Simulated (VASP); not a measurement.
# MnO (Fm-3m) in VASP: notebook

The runs below take MnO through single point, with LDA.

Program: VASP 6.6.1. These are calculated values, not measurements. Logs are shortened: lines on timing, memory, paths and dates and some standing lists are left out, and cuts for length are marked.

## 1. The cell of the first run

It takes space group Fm-3m (No. 225, cubic). Conventional cell: a = 4.444 Å, b = 4.444 Å, c = 4.444 Å, α = 90.00°, β = 90.00°, γ = 90.00°. Mn (site symmetry m-3m) has 6 O at 2.22 Å within 2.9 Å. O (site symmetry m-3m) has 6 Mn at 2.22 Å within 2.9 Å.

## 2. Single point, LDA

INCAR

```
SYSTEM = MnO
PREC = Accurate
ENCUT = 520
EDIFF = 1E-6
ISMEAR = 0
SIGMA = 0.05
LREAL = .FALSE.
LASPH = .TRUE.
NELM = 100
ALGO = Normal
ISIF = 2
LWAVE = .FALSE.
LCHARG = .FALSE.
GGA = CA
NBANDS = 16
```

KPOINTS

```
regular mesh
0
G
  14 14 14
  0 0 0
```

POSCAR

```
MnO
1.0
    0.0000000000      2.2220003343      2.2220003343
    2.2220003343      0.0000000000      2.2220003343
    2.2220003343      2.2220003343      0.0000000000
Mn O
1 1
Direct
    0.0000000000      0.0000000000      0.0000000000
    0.5000000000      0.5000000000      0.5000000000
```

Potentials or basis: VASP PAW LDA potentials, release 64 (Mn_pv, O).

On the command line:

```sh
> cat potpaw_LDA.64/Mn_pv/POTCAR potpaw_LDA.64/O/POTCAR > POTCAR
> mpirun -np 1 vasp_std > vasp.out
```

OUTCAR:

```text
SYSTEM = MnO
   PREC = Accurate
   ENCUT = 520
   EDIFF = 1E-6
   ISMEAR = 0
   LREAL = .FALSE.
   LASPH = .TRUE.
   NELM = 100
   ISIF = 2
   GGA = CA

 ion  position               nearest neighbor table
   1  0.000  0.000  0.000-   2 2.22   2 2.22   2 2.22   2 2.22   2 2.22   2 2.22
   2  0.500  0.500  0.500-   1 2.22   1 2.22   1 2.22   1 2.22   1 2.22   1 2.22

  LATTYP: Found a face centered cubic cell.
 ALAT       =     4.4440006686

  Lattice vectors:

 A1 = (   0.0000000000,   2.2220003343,   2.2220003343)
 A2 = (   2.2220003343,   0.0000000000,   2.2220003343)
 A3 = (   2.2220003343,   2.2220003343,   0.0000000000)

Analysis of symmetry for initial positions (statically):
=====================================================================
 Subroutine PRICEL returns:
 Original cell was already a primitive cell.

 Routine SETGRP: Setting up the symmetry group for a
 face centered cubic supercell.

 Subroutine GETGRP returns: Found 48 space group operations
 (whereof 48 operations were pure point group operations)
 out of a pool of 48 trial point group operations.

The static configuration has the point symmetry O_h .

Analysis of symmetry for dynamics (positions and initial velocities):
=====================================================================
 Subroutine PRICEL returns:
 Original cell was already a primitive cell.

 Routine SETGRP: Setting up the symmetry group for a
 face centered cubic supercell.

 Subroutine GETGRP returns: Found 48 space group operations
 (whereof 48 operations were pure point group operations)
 out of a pool of 48 trial point group operations.

The dynamic configuration has the point symmetry O_h .

 Subroutine INISYM returns: Found 48 space group operations
 (whereof 48 operations are pure point group operations),
 and found     1 'primitive' translations

----------------------------------------------------------------------------------------

                                     Primitive cell

  volume of cell :      21.9413

  direct lattice vectors                    reciprocal lattice vectors
     0.000000000  2.222000334  2.222000334    -0.225022468  0.225022468  0.225022468
     2.222000334  0.000000000  2.222000334     0.225022468 -0.225022468  0.225022468
     2.222000334  2.222000334  0.000000000     0.225022468  0.225022468 -0.225022468

  length of vectors
     3.142383008  3.142383008  3.142383008     0.389750348  0.389750348  0.389750348

  position of ions in fractional coordinates (direct lattice)
     0.000000000  0.000000000  0.000000000
     0.500000000  0.500000000  0.500000000

  ion indices of the primitive-cell ions
   primitive index   ion index
                 1           1
                 2           2

----------------------------------------------------------------------------------------

 KPOINTS: regular mesh

Automatic generation of k-mesh.
 Grid dimensions read from file:
 generate k-points for:   14   14   14

 Generating k-lattice:

  Cartesian coordinates                     Fractional coordinates (reciprocal lattice)
    -0.016073033  0.016073033  0.016073033     0.071428571  0.000000000  0.000000000
     0.016073033 -0.016073033  0.016073033     0.000000000  0.071428571  0.000000000
     0.016073033  0.016073033 -0.016073033     0.000000000  0.000000000  0.071428571

  Length of vectors
     0.027839311  0.027839311  0.027839311

  Shift w.r.t. Gamma in fractional coordinates (k-lattice)
     0.000000000  0.000000000  0.000000000

 Subroutine IBZKPT returns following result:
 ===========================================

 Found    104 irreducible k-points:

 Following reciprocal coordinates:
            Coordinates               Weight
  0.000000  0.000000  0.000000      1.000000
  0.071429  0.000000  0.000000      8.000000
  0.142857  0.000000  0.000000      8.000000
  0.214286  0.000000  0.000000      8.000000
  0.285714  0.000000  0.000000      8.000000
  0.357143  0.000000  0.000000      8.000000
[... 16 lines left out ...]
  0.214286  0.142857  0.000000     24.000000
  0.285714  0.142857  0.000000     24.000000
 [... further k-points ...]
   k-points           NKPTS =    104   k-points in BZ     NKDIM =    104   number of bands    NBANDS=     16
   number of dos      NEDOS =    301   number of ions     NIONS =      2
   total plane-waves  NPLWV =  13824
   dimension x,y,z NGX =    24 NGY =   24 NGZ =   24
   dimension x,y,z NGXF=    48 NGYF=   48 NGZF=   48
   ions per type =               1   1
   NGX,Y,Z   is equivalent  to a cutoff of  12.70, 12.70, 12.70 a.u.
   NGXF,Y,Z  is equivalent  to a cutoff of  25.39, 25.39, 25.39 a.u.
 SYSTEM =  MnO
   PREC   = accura    normal or accurate (medium, high low for compatibility)
   ISTART =      0    job   : 0-new  1-cont  2-samecut
   ICHARG =      2    charge: 1-file 2-atom 10-const
   ISPIN  =      1    spin polarized calculation?
   LNONCOLLINEAR =      F non collinear calculations
   LSORBIT =      F    spin-orbit coupling
   LASPH  =      T    aspherical Exc in radial PAW
   ENCUT  =  520.0 eV  38.22 Ry    6.18 a.u.   5.84  5.84  5.84*2*pi/ulx,y,z
   NELM   =    100;   NELMIN=  2; NELMDL= -5     # of ELM steps
   EDIFF  = 0.1E-05   stopping-criterion for ELM
   LREAL  =      F    real-space projection
   EDIFFG = 0.1E-04   stopping-criterion for IOM
   NSW    =      0    number of steps for IOM
   IBRION =     -1    ionic relax: 0-MD 1-quasi-New 2-CG
   NFREE  =      0    steps in history (QN), initial steepest desc. (CG)
   ISIF   =      2    stress and relaxation
   ISYM   =      2    0-nonsym 1-usesym 2-fastsym
   POTIM  = 0.5000    time-step for ionic-motion
   TEBEG  =    0.0;   TEEND  =   0.0 temperature during run
   PSTRESS=    0.0 pullay stress
   NELECT =      19.0000    total number of electrons
   NUPDOWN=      -1.0000    fix difference up-down
   EMIN   =  10.00;   EMAX   =-10.00  energy-range for DOS
   EFERMI =   0.00;   METHOD = LEGACY
   ISMEAR =     0;   SIGMA  =   0.05  broadening in eV -4-tet -1-fermi 0-gaus
   EFERMI_NEDOS =   21; number of points for ismear=-14 and -15
   IALGO  =     38    algorithm
   IMIX   =      4    mixing-type and parameters
     AMIX     =   0.40;   BMIX     =  1.00
     AMIX_MAG =   1.60;   BMIX_MAG =  1.00
  volume/ion in A,a.u.               =      10.97        74.03
  Fermi-wavevector in a.u.,A,eV,Ry     =   1.560409  2.948746 33.128523  2.434878
  Thomas-Fermi vector in A             =   2.663626
   LORBIT       =      0    0 simple, 1 ext, 2 COOP (PROOUT), +10 PAW based schemes
   GGA     = CA    functional components
   LHFCALC =     F    Hartree Fock is set to
   AEXX    =    0.0000 exact exchange contribution
   IVDW    =     0    specifies the selected vdW correction
   LEPSILON=     F    determine dielectric tensor
   LRPA    =     F    only Hartree local field effects (RPA)
 non-spin polarized calculation
 Gauss-broadening in eV      SIGMA  =   0.05
  energy-cutoff  :      520.00
  volume of cell :       21.94
 maximum number of plane-waves:       609
   NGX = 11   NGY = 11   NGZ = 11

 number of electron      18.9999992 magnetization

 Free energy of the ion-electron system (eV)
  ---------------------------------------------------
  ext. energy  EPLUGINS =         0.00000000
  ---------------------------------------------------
  free energy    TOTEN  =       -15.87692125 eV

  energy without entropy =      -15.86668405  energy(sigma->0) =      -15.87180265

 E-fermi :   6.7390     XC(G=0): -12.4965

 val. band max:        6.7389668512   @ k =   0.5000   0.2143   0.0000
 cond. band min:       6.7412840058   @ k =   0.3571   0.2857   0.0714
 fundamental gap:      0.0023171546
 Fermi energy:         6.7389993693

 k-point     1 :       0.0000    0.0000    0.0000
  band No.  band energies     occupation
      1     -40.9757      2.00000
      2     -40.9757      2.00000
      3     -40.9757      2.00000
      4     -13.1552      2.00000
      5       2.9745      2.00000
      6       2.9745      2.00000
[... 8 lines left out ...]
     15      24.0446      0.00000
     16      24.0446      0.00000

 k-point     2 :       0.0714    0.0000    0.0000
  band No.  band energies     occupation
      1     -40.9793      2.00000
      2     -40.9761      2.00000
      3     -40.9761      2.00000
      4     -13.1122      2.00000
      5       2.6373      2.00000
      6       2.8325      2.00000
[... 8 lines left out ...]
     15      23.8733      0.00000
     16      23.8733      0.00000

 k-point     3 :       0.1429    0.0000    0.0000
  band No.  band energies     occupation
      1     -40.9894      2.00000
      2     -40.9773      2.00000
      3     -40.9773      2.00000
      4     -12.9904      2.00000
      5       1.8774      2.00000
      6       2.4961      2.00000
[... 8 lines left out ...]
     15      23.2477      0.00000
     16      23.2477      0.00000

 k-point     4 :       0.2143    0.0000    0.0000
  band No.  band energies     occupation
      1     -41.0040      2.00000
      2     -40.9792      2.00000
      3     -40.9792      2.00000
      4     -12.8083      2.00000
      5       1.0114      2.00000
      6       2.1053      2.00000
[... 8 lines left out ...]
     15      22.2416      0.00000
     16      22.2416      0.00000
[... 324 lines left out ...]
 k-point    22 :       0.1429    0.1429    0.0000
  band No.  band energies     occupation
      1     -40.9885      2.00000
      2     -40.9806      2.00000
      3     -40.9806      2.00000
      4     -12.9454      2.00000
      5       1.4696      2.00000
      6       2.6331      2.00000
[... 8 lines left out ...]
     15      22.4826      0.00000
     16      22.4826      0.00000

 k-point    23 :       0.2143    0.1429    0.0000
  band No.  band energies     occupation
      1     -40.9979      2.00000
      2     -40.9830      2.00000
      3     -40.9823      2.00000
      4     -12.8207      2.00000
      5       0.9733      2.00000
      6       2.3573      2.00000
[... 8 lines left out ...]
     15      21.2288      0.00000
     16      21.9642      0.00000

 k-point    24 :       0.2857    0.1429    0.0000
  band No.  band energies     occupation
      1     -41.0112      2.00000
      2     -40.9854      2.00000
      3     -40.9843      2.00000
      4     -12.6517      2.00000
      5       0.4572      2.00000
      6       1.9233      2.00000
[... 8 lines left out ...]
     15      20.1201      0.00000
     16      21.3485      0.00000

 [... further k-points ...]

------------------------ aborting loop because EDIFF is reached ----------------------------------------

  FORCE on cell =-STRESS in cart. coord.  units (eV):
  Direction    XX          YY          ZZ          XY          YZ          ZX
  --------------------------------------------------------------------------------------
  -------------------------------------------------------------------------------------
  Total       -6.4220475     -6.4220475     -6.4220475     -0.0000000     -0.0000000      0.0000000
  in kB     -468.9448155   -468.9448155   -468.9448155     -0.0000000     -0.0000000      0.0000000
  external PRESSURE =    -468.9448155 kB  Pullay stress =       0.0000000 kB

 VOLUME and BASIS-vectors are now :
 -----------------------------------------------------------------------------
  energy-cutoff  :      520.00
  volume of cell :       21.94
      direct lattice vectors                 reciprocal lattice vectors
     0.000000000  2.222000334  2.222000334    -0.225022468  0.225022468  0.225022468
     2.222000334  0.000000000  2.222000334     0.225022468 -0.225022468  0.225022468
     2.222000334  2.222000334  0.000000000     0.225022468  0.225022468 -0.225022468

 POSITION                                       TOTAL-FORCE (eV/Angst)
 -----------------------------------------------------------------------------------
      0.00000      0.00000      0.00000        -0.000000      0.000000     -0.000000
      2.22200      2.22200      2.22200         0.000000     -0.000000      0.000000
 -----------------------------------------------------------------------------------
    total drift:                                0.000000     -0.000000     -0.000000

  FREE ENERGIE OF THE ION-ELECTRON SYSTEM (eV)
  ---------------------------------------------------
  free  energy   TOTEN  =       -15.8769212489 eV

  energy  without entropy=      -15.8666840487  energy(sigma->0) =      -15.87180265
```

It used 51 s of CPU time on 1 thread of AMD EPYC 7R13 Processor (Zen 3), with other jobs on the host.

Results:

* Free energy: -15.8769 eV
* Pressure: -46.9 GPa

Caveat: an odd number of electrons without spin polarisation forces a metal; a magnetic or distorted state may lie lower; the run has no spin polarisation; semilocal functionals often make such compounds metallic where correlation or magnetic order opens a gap, which also shifts bond lengths. Spin polarisation is off, so any magnetic state and its effect on volume and gap are missing.

## 3. Single point, LDA, collinear spin, ferromagnetic start

INCAR

```
PREC     = Accurate       # precision mode
ENCUT    = 520            # plane-wave cutoff, eV
EDIFF    = 1E-6           # SCF threshold, eV
ISMEAR   = 0              # smearing method
SIGMA    = 0.05           # smearing width, eV
LREAL    = F              # projectors in reciprocal space
LASPH    = T              # aspherical terms in the spheres
NELM     = 150            # most SCF steps
ALGO     = Normal         # electronic algorithm
ISIF     = 2              # what is computed and relaxed
LWAVE    = F              # write WAVECAR
LCHARG   = F              # write CHGCAR
ISPIN    = 2              # spin polarisation
MAGMOM   = 4.3 0          # initial moments
LORBIT   = 11             # projections on sites
LMAXMIX  = 4              # l up to which the mixer works
GGA      = CA             # functional
NBANDS   = 20             # bands
```

KPOINTS

```
Automatic mesh
0
Gamma
  12 12 12
```

POSCAR is that of step 2.

Potentials or basis: VASP PAW LDA potentials, release 64 (Mn_pv, O).

On the command line:

```sh
> cat potpaw_LDA.64/Mn_pv/POTCAR potpaw_LDA.64/O/POTCAR > POTCAR
> mpirun -np 1 vasp_std > vasp.out
```

It used 120 s of CPU time on 1 thread of AMD EPYC 7R13 Processor (Zen 3), with other jobs on the host.

The run converged. Its results:

- Free energy: -17.5916 eV
- Pressure: -17.1 GPa
- Net moment: 4.55 μB per cell
- Site moments: Mn +4.13; O +0.19 μB
- Valence electrons inside the program's atomic spheres: Mn 11.38; O 4.93

Levels at points of the mesh, in eV from the Fermi level:
Spin up:
```
           k point  band 8  band 9  band 10  band 11  band 12  band 13  band 14  band 15  band 16  band 17
(0.00, 0.00, 0.00)   -3.01   -3.01    -3.01    -2.51    -2.51    -0.39    13.99    16.29    16.29    16.29
(0.50, 0.00, 0.00)   -2.09   -2.09    -1.69     0.32     0.32     3.50     7.72    11.80    11.80    18.51
(0.50, 0.50, 0.00)   -4.04   -2.07    -1.80    -1.80    -1.70     5.03     7.77    10.45    13.58    13.58
```
Spin down:
```tsv
k point	band 4	band 5	band 6	band 7	band 8	band 9	band 10	band 11
(0.00, 0.00, 0.00)	-19.62	-3.43	-3.43	-3.43	0.32	0.32	0.32	0.60
(0.50, 0.00, 0.00)	-18.61	-7.52	-4.98	-4.98	1.55	1.55	1.55	3.31
(0.50, 0.50, 0.00)	-18.65	-6.50	-4.41	-4.41	-1.22	1.57	1.81	1.99
```

Caveat: a cell with one magnetic atom can't hold antiferromagnetic order, which such compounds often take; semilocal functionals often make such compounds metallic where correlation or magnetic order opens a gap, which also shifts bond lengths.

## 4. Single point, LDA, collinear spin, ferromagnetic start

INCAR

```
SYSTEM = MnO
PREC = Accurate ; ENCUT = 520
EDIFF = 1E-6 ; ISMEAR = 0
SIGMA = 0.05 ; LREAL = .FALSE.
LASPH = .TRUE. ; NELM = 150
ALGO = Normal ; ISIF = 2
LWAVE = .FALSE. ; LCHARG = .FALSE.
ISPIN = 2 ; MAGMOM = 5 0
LORBIT = 11 ; LMAXMIX = 4
NBANDS = 20
```

KPOINTS

```
Automatic mesh
0
G
  14 14 14
  0 0 0
```

POSCAR is that of step 3.

On the command line:

```sh
> cat potpaw_LDA.64/Mn_pv/POTCAR potpaw_LDA.64/O/POTCAR > POTCAR
> mpirun -np 1 vasp_std > vasp.out
```

It used 140 s of CPU time on 1 thread of AMD EPYC 7R13 Processor (Zen 3) (shared host).

Results (log left out):

| Quantity | Value |
| --- | --- |
| Free energy | -17.5910 eV |
| Pressure | -17.4 GPa |
| Net moment | 4.53 μB per cell |
| Site moments | Mn +4.12; O +0.18 μB |
| Valence electrons inside the program's atomic spheres | Mn 11.38; O 4.92 |

Levels at points of the mesh, in eV from the Fermi level:
Spin up:
| k point | band 8 | band 9 | band 10 | band 11 | band 12 | band 13 | band 14 | band 15 | band 16 | band 17 |
| --- | --- | --- | --- | --- | --- | --- | --- | --- | --- | --- |
| (0.00, 0.00, 0.00) | -2.97 | -2.97 | -2.97 | -2.47 | -2.47 | -0.36 | 14.03 | 16.32 | 16.32 | 16.32 |
| (0.50, 0.00, 0.00) | -2.05 | -2.05 | -1.65 | 0.36 | 0.36 | 3.54 | 7.75 | 11.84 | 11.84 | 18.55 |
| (0.50, 0.50, 0.00) | -4.00 | -2.03 | -1.76 | -1.76 | -1.66 | 5.07 | 7.81 | 10.49 | 13.61 | 13.61 |
Spin down:
| k point | band 5 | band 6 | band 7 | band 8 | band 9 | band 10 |
| --- | --- | --- | --- | --- | --- | --- |
| (0.00, 0.00, 0.00) | -3.40 | -3.40 | -3.40 | 0.35 | 0.35 | 0.35 |
| (0.50, 0.00, 0.00) | -7.49 | -4.95 | -4.95 | 1.57 | 1.58 | 1.58 |
| (0.50, 0.50, 0.00) | -6.47 | -4.38 | -4.38 | -1.19 | 1.59 | 1.83 |

Caveat: a cell with one magnetic atom can't hold antiferromagnetic order, which such compounds often take; semilocal functionals often make such compounds metallic where correlation or magnetic order opens a gap, which also shifts bond lengths.

[end of part 1 of 2]
